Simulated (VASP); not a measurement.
# Na9Cl8 (a cell with a defect) in VASP: single point with PBE

Aim: the single point of Na9Cl8 (a cell with a defect) with PBE.

Program: VASP 6.6.1. These are calculated values, not measurements. Logs are shortened: lines on timing, memory, paths and dates and some standing lists are left out, and cuts for length are marked.

### 1 The cell of the first run

The cell holds a defect, 17 atoms: a = 7.976 Å, b = 7.976 Å, c = 7.976 Å, α = 60.00°, β = 60.00°, γ = 60.00°.

### 2 Single point, PBE, collinear spin, zero start

INCAR

```
SYSTEM = Na9Cl8
  PREC = Accurate
  ENCUT = 520
  EDIFF = 1E-6
  ISMEAR = -1
  SIGMA = 0.02
  LREAL = Auto
  LASPH = .TRUE.
  NELM = 150
  ALGO = Normal
  ISIF = 2
  LWAVE = .FALSE.
  LCHARG = .TRUE.
  ISPIN = 2
  MAGMOM = 0 0 0 0 0 0 0 0 0 0 0 0 0 0 0 0 0
  LORBIT = 11
  GGA = PE
  LELF = .TRUE.
  LVHAR = .TRUE.
  NBANDS = 78
```

KPOINTS

```
Automatic mesh
0
G
  2 2 2
  0 0 0
```

POSCAR

```
Na9Cl8
1.0
    0.0000000000      5.6401000000      5.6401000000
    5.6401000000      0.0000000000      5.6401000000
    5.6401000000      5.6401000000      0.0000000000
Na Cl
9 8
Direct
    0.0039019698      0.0036721867      0.0021535966
    0.0038892927      0.0036554316      0.4904145317
   -0.0106337654      0.5105920994      0.0000775695
   -0.0707835854      0.5708658534      0.4999463662
    0.5108185139     -0.0106951118     -0.0000023936
    0.5679283169     -0.0679612950      0.5000114360
    0.4963660219      0.4961656708     -0.0020910977
    0.4963514831      0.4961509548      0.5096934452
    0.2478637790      0.2521823195      0.5001062924
    0.2504752575      0.2495642808      0.1987529476
    0.2504816404      0.2495564795      0.8014454531
    0.2433236113      0.7328101452      0.2619908335
    0.2563975816      0.7665110548      0.7386074715
    0.7334698853      0.2435881456      0.2615298488
    0.7672371944      0.2567545788      0.7380667896
    0.7495232354      0.7504998138      0.2296987642
    0.7495390153      0.7505072605      0.7703111647
```

Potentials or basis: VASP PAW PBE potentials, release 64 (Na_pv, Cl).

Launch:

```sh
> cat potpaw_PBE.64/Na_pv/POTCAR potpaw_PBE.64/Cl/POTCAR > POTCAR
> mpirun -np 1 vasp_std > vasp.out
```

OUTCAR:

```text
SYSTEM = Na9Cl8
   PREC = Accurate
   ENCUT = 520
   EDIFF = 1E-6
   ISMEAR = -1
   LREAL = Auto
   LASPH = .TRUE.
   NELM = 150
   ISIF = 2
   ISPIN = 2
   LORBIT = 11
   GGA = PE

 ion  position               nearest neighbor table
   1  0.004  0.004  0.002-
   2  0.004  0.004  0.490-
   3  0.989  0.511  0.000-  11 2.62  10 2.62  16 2.65  17 2.65
   4  0.929  0.571  0.500-   9 2.54  16 2.59  17 2.59
   5  0.511  0.989  1.000-  11 2.61  10 2.61  16 2.64  17 2.64
   6  0.568  0.932  0.500-   9 2.55  16 2.60  17 2.60
   7  0.496  0.496  0.998-
   8  0.496  0.496  0.510-
   9  0.248  0.252  0.500-  11 2.40  10 2.40   4 2.54   6 2.55
  10  0.250  0.250  0.199-   9 2.40   5 2.61   3 2.62
  11  0.250  0.250  0.801-   9 2.40   5 2.61   3 2.62
  12  0.243  0.733  0.262-
  13  0.256  0.767  0.739-
  14  0.733  0.244  0.262-
  15  0.767  0.257  0.738-
  16  0.750  0.750  0.230-   4 2.59   6 2.60   5 2.64   3 2.65
  17  0.750  0.751  0.770-   4 2.59   6 2.60   5 2.64   3 2.65

  LATTYP: Found a face centered cubic cell.
 ALAT       =    11.2802000000

  Lattice vectors:

 A1 = (   0.0000000000,   5.6401000000,   5.6401000000)
 A2 = (   5.6401000000,   0.0000000000,   5.6401000000)
 A3 = (   5.6401000000,   5.6401000000,   0.0000000000)

Analysis of symmetry for initial positions (statically):
=====================================================================
 Subroutine PRICEL returns:
 Original cell was already a primitive cell.

 Routine SETGRP: Setting up the symmetry group for a
 face centered cubic supercell.

 Subroutine GETGRP returns: Found  1 space group operations
 (whereof  1 operations were pure point group operations)
 out of a pool of 48 trial point group operations.

The static configuration has the point symmetry C_1 .

Analysis of symmetry for dynamics (positions and initial velocities):
=====================================================================
 Subroutine PRICEL returns:
 Original cell was already a primitive cell.

 Routine SETGRP: Setting up the symmetry group for a
 face centered cubic supercell.

 Subroutine GETGRP returns: Found  1 space group operations
 (whereof  1 operations were pure point group operations)
 out of a pool of 48 trial point group operations.

The dynamic configuration has the point symmetry C_1 .

Analysis of structural, dynamic, and magnetic symmetry:
=====================================================================
 Subroutine PRICEL returns:
 Original cell was already a primitive cell.

 Routine SETGRP: Setting up the symmetry group for a
 face centered cubic supercell.

 Subroutine GETGRP returns: Found  1 space group operations
 (whereof  1 operations were pure point group operations)
 out of a pool of 48 trial point group operations.

The overall configuration has the point symmetry C_1 .

 Subroutine INISYM returns: Found  1 space group operations
 (whereof  1 operations are pure point group operations),
 and found     1 'primitive' translations

----------------------------------------------------------------------------------------

                                     Primitive cell

  volume of cell :     358.8314

  direct lattice vectors                    reciprocal lattice vectors
     0.000000000  5.640100000  5.640100000    -0.088650910  0.088650910  0.088650910
     5.640100000  0.000000000  5.640100000     0.088650910 -0.088650910  0.088650910
     5.640100000  5.640100000  0.000000000     0.088650910  0.088650910 -0.088650910

  length of vectors
     7.976305913  7.976305913  7.976305913     0.153547881  0.153547881  0.153547881

  position of ions in fractional coordinates (direct lattice)
     0.003901970  0.003672187  0.002153597
     0.003889293  0.003655432  0.490414532
     0.989366235  0.510592099  0.000077570
     0.929216415  0.570865853  0.499946366
     0.510818514  0.989304888  0.999997606
     0.567928317  0.932038705  0.500011436
[... 9 lines left out ...]
     0.749523235  0.750499814  0.229698764
     0.749539015  0.750507261  0.770311165

  ion indices of the primitive-cell ions
   primitive index   ion index
                 1           1
                 2           2
                 3           3
                 4           4
                 5           5
                 6           6
[... 9 lines left out ...]
                16          16
                17          17

----------------------------------------------------------------------------------------

 KPOINTS: Automatic mesh

Automatic generation of k-mesh.
 Grid dimensions read from file:
 generate k-points for:    2    2    2

 Generating k-lattice:

  Cartesian coordinates                     Fractional coordinates (reciprocal lattice)
    -0.044325455  0.044325455  0.044325455     0.500000000  0.000000000  0.000000000
     0.044325455 -0.044325455  0.044325455     0.000000000  0.500000000  0.000000000
     0.044325455  0.044325455 -0.044325455     0.000000000  0.000000000  0.500000000

  Length of vectors
     0.076773941  0.076773941  0.076773941

  Shift w.r.t. Gamma in fractional coordinates (k-lattice)
     0.000000000  0.000000000  0.000000000

 Subroutine IBZKPT returns following result:
 ===========================================

 Found      8 irreducible k-points:

 Following reciprocal coordinates:
            Coordinates               Weight
  0.000000  0.000000  0.000000      1.000000
  0.500000  0.000000  0.000000      1.000000
  0.000000  0.500000  0.000000      1.000000
  0.000000  0.000000  0.500000      1.000000
  0.500000  0.500000  0.500000      1.000000
  0.500000  0.500000  0.000000      1.000000
  0.000000  0.500000  0.500000      1.000000
  0.500000  0.000000  0.500000      1.000000
   k-points           NKPTS =      8   k-points in BZ     NKDIM =      8   number of bands    NBANDS=     78
   number of dos      NEDOS =    301   number of ions     NIONS =     17
   total plane-waves  NPLWV = 216000
   dimension x,y,z NGX =    60 NGY =   60 NGZ =   60
   dimension x,y,z NGXF=   120 NGYF=  120 NGZF=  120
   ions per type =               9   8
   NGX,Y,Z   is equivalent  to a cutoff of  12.51, 12.51, 12.51 a.u.
   NGXF,Y,Z  is equivalent  to a cutoff of  25.01, 25.01, 25.01 a.u.
 SYSTEM =  Na9Cl8
   PREC   = accura    normal or accurate (medium, high low for compatibility)
   ISTART =      0    job   : 0-new  1-cont  2-samecut
   ICHARG =      2    charge: 1-file 2-atom 10-const
   ISPIN  =      2    spin polarized calculation?
   LNONCOLLINEAR =      F non collinear calculations
   LSORBIT =      F    spin-orbit coupling
   LASPH  =      T    aspherical Exc in radial PAW
   ENCUT  =  520.0 eV  38.22 Ry    6.18 a.u.  14.83 14.83 14.83*2*pi/ulx,y,z
   NELM   =    150;   NELMIN=  2; NELMDL= -5     # of ELM steps
   EDIFF  = 0.1E-05   stopping-criterion for ELM
   LREAL  =      T    real-space projection
   EDIFFG = 0.1E-04   stopping-criterion for IOM
   NSW    =      0    number of steps for IOM
   IBRION =     -1    ionic relax: 0-MD 1-quasi-New 2-CG
   NFREE  =      0    steps in history (QN), initial steepest desc. (CG)
   ISIF   =      2    stress and relaxation
   ISYM   =      2    0-nonsym 1-usesym 2-fastsym
   POTIM  = 0.5000    time-step for ionic-motion
   TEBEG  =    0.0;   TEEND  =   0.0 temperature during run
   PSTRESS=    0.0 pullay stress
   NELECT =     119.0000    total number of electrons
   NUPDOWN=      -1.0000    fix difference up-down
   EMIN   =  10.00;   EMAX   =-10.00  energy-range for DOS
   EFERMI =   0.00;   METHOD = LEGACY
   ISMEAR =    -1;   SIGMA  =   0.02  broadening in eV -4-tet -1-fermi 0-gaus
   EFERMI_NEDOS =   21; number of points for ismear=-14 and -15
   IALGO  =     38    algorithm
   IMIX   =      4    mixing-type and parameters
     AMIX     =   0.40;   BMIX     =  1.00
     AMIX_MAG =   1.60;   BMIX_MAG =  1.00
  volume/ion in A,a.u.               =      21.11       142.44
  Fermi-wavevector in a.u.,A,eV,Ry     =   1.133166  2.141374 17.470779  1.284066
  Thomas-Fermi vector in A             =   2.269869
   LORBIT       =     11    0 simple, 1 ext, 2 COOP (PROOUT), +10 PAW based schemes
   GGA     = PE    functional components
   LHFCALC =     F    Hartree Fock is set to
   AEXX    =    0.0000 exact exchange contribution
   IVDW    =     0    specifies the selected vdW correction
   LEPSILON=     F    determine dielectric tensor
   LRPA    =     F    only Hartree local field effects (RPA)
 spin polarized calculation
  energy-cutoff  :      520.00
  volume of cell :      358.83
 maximum number of plane-waves:      9684
 NGX is ok and might be reduce to    60

 number of electron     118.9999997 magnetization       0.0001668

 number of electron     118.9999997 magnetization      -0.0008143

 Free energy of the ion-electron system (eV)
  ---------------------------------------------------
  ext. energy  EPLUGINS =         0.00000000
  ---------------------------------------------------
  free energy    TOTEN  =       -51.71470883 eV

  energy without entropy =      -51.70602212  energy(sigma->0) =      -51.71036548

 E-fermi :   5.6126     XC(G=0):  -8.4232

 val. band max:        5.6092770643   @ k =   0.0000   0.5000   0.0000
 cond. band min:       5.7973309602   @ k =   0.5000   0.0000   0.0000
 fundamental gap:      0.1880538959
 Fermi energy:         5.6125503398

 spin component 1

 k-point     1 :       0.0000    0.0000    0.0000
  band No.  band energies     occupation
      1     -21.9211      1.00000
      2     -21.8388      1.00000
      3     -21.6788      1.00000
      4     -21.6651      1.00000
      5     -21.6444      1.00000
      6     -21.6402      1.00000
[... 63 lines left out ...]
     70       7.6097      0.00000
     71       9.4984      0.00000
[... 516 lines left out ...]
     70       8.4552      0.00000
     71       8.7183      0.00000
 Fermi energy:         5.6125503398

 spin component 2

 k-point     1 :       0.0000    0.0000    0.0000
  band No.  band energies     occupation
      1     -21.9211      1.00000
      2     -21.8388      1.00000
      3     -21.6788      1.00000
      4     -21.6651      1.00000
      5     -21.6445      1.00000
      6     -21.6402      1.00000
[... 63 lines left out ...]
     70       7.6097      0.00000
     71       9.4981      0.00000
[... 516 lines left out ...]
     70       8.4551      0.00000
     71       8.7181      0.00000
 [bands above 71 left out]

------------------------ aborting loop because EDIFF is reached ----------------------------------------

  FORCE on cell =-STRESS in cart. coord.  units (eV):
  Direction    XX          YY          ZZ          XY          YZ          ZX
  --------------------------------------------------------------------------------------
  -------------------------------------------------------------------------------------
  Total       15.0096147     15.0109148      5.2911468      0.6565595      0.0000067      0.0005724
  in kB       67.0177308     67.0235357     23.6249003      2.9315293      0.0000299      0.0025559
  external PRESSURE =      52.5553889 kB  Pullay stress =       0.0000000 kB

 VOLUME and BASIS-vectors are now :
 -----------------------------------------------------------------------------
  energy-cutoff  :      520.00
  volume of cell :      358.83
      direct lattice vectors                 reciprocal lattice vectors
     0.000000000  5.640100000  5.640100000    -0.088650910  0.088650910  0.088650910
     5.640100000  0.000000000  5.640100000     0.088650910 -0.088650910  0.088650910
     5.640100000  5.640100000  0.000000000     0.088650910  0.088650910 -0.088650910

 POSITION                                       TOTAL-FORCE (eV/Angst)
 -----------------------------------------------------------------------------------
      0.03286      0.03415      0.04272         0.001057      0.000926      0.000540
      2.78660      2.78792      0.04255        -0.000913     -0.001055      0.000657
      2.88023      5.58056      8.45991         0.003603     -0.003510      0.000071
      6.03949      8.06062      8.46061         0.003617     -0.002936      0.000023
     11.21986      8.52115      8.46085        -0.003295      0.003371     -0.000166
      8.07691      6.02329      8.45996         0.001719     -0.001151     -0.000001
[... 9 lines left out ...]
      5.52842      5.52291      8.46028        -0.002777     -0.001013      0.000044
      8.57757      8.57211      8.46041         0.000879      0.002607     -0.000177
 -----------------------------------------------------------------------------------
    total drift:                               -0.000501      0.000321     -0.000018

  FREE ENERGIE OF THE ION-ELECTRON SYSTEM (eV)
  ---------------------------------------------------
  free  energy   TOTEN  =       -51.7147088339 eV

  energy  without entropy=      -51.7060221242  energy(sigma->0) =      -51.71036548

 total charge

# of ion       s       p       d       tot
------------------------------------------
    1        0.051   5.979   0.000   6.030
    2        0.051   5.979   0.000   6.030
    3        0.055   5.992   0.000   6.047
    4        0.084   5.990   0.000   6.074
    5        0.055   5.992   0.000   6.048
    6        0.084   5.989   0.000   6.073
[... 9 lines left out ...]
   16        1.596   3.607   0.000   5.203
   17        1.596   3.607   0.000   5.202
--------------------------------------------------
tot         13.401  82.562   0.000  95.963

 magnetization (x)

# of ion       s       p       d       tot
------------------------------------------
    1       -0.000  -0.000   0.000  -0.000
    2       -0.000  -0.000   0.000  -0.000
    3       -0.000  -0.000   0.000  -0.000
    4       -0.000  -0.000   0.000  -0.000
    5       -0.000  -0.000   0.000  -0.000
    6       -0.000  -0.000   0.000  -0.000
[... 9 lines left out ...]
   16       -0.000  -0.000   0.000  -0.000
   17       -0.000  -0.000   0.000  -0.000
--------------------------------------------------
tot         -0.000  -0.000   0.000  -0.000
```

It took 19 min on 1 thread of AMD EPYC 7R43 (Zen 3), shared host; peak memory 0.75 GiB.

What came out:

* Free energy: -51.7147 eV
* Pressure: 5.3 GPa
* Largest force: 0.007 eV/Å
* Net moment: 0.00 μB per cell
* Valence electrons inside the program's atomic spheres: Na 6.03, 6.05, 6.07, 6.12 (each value once); Cl 5.21, 5.17, 5.20 (each value once)

Forces on the atoms (eV/Å):
```
Na   0.001  0.001  0.001
Na  -0.001 -0.001  0.001
Na   0.004 -0.004  0.000
Na   0.004 -0.003  0.000
Na  -0.003  0.003  0.000
Na   0.002 -0.001  0.000
Na  -0.001 -0.001 -0.001
Na   0.001  0.001 -0.001
Na  -0.002  0.001  0.000
Cl   0.003  0.005  0.000
Cl  -0.006 -0.004  0.000
Cl   0.003 -0.003  0.000
Cl  -0.003  0.003  0.000
Cl  -0.003  0.003  0.000
Cl   0.003 -0.003  0.000
Cl  -0.003 -0.001  0.000
Cl   0.001  0.003  0.000
```

Stress tensor (GPa, compression positive):
```
6.70 0.29 0.00
0.29 6.70 0.00
0.00 0.00 2.36
```

Caveat: the k points lie up to 0.48 Å⁻¹ apart; no moment was typed at the start, so none could form.
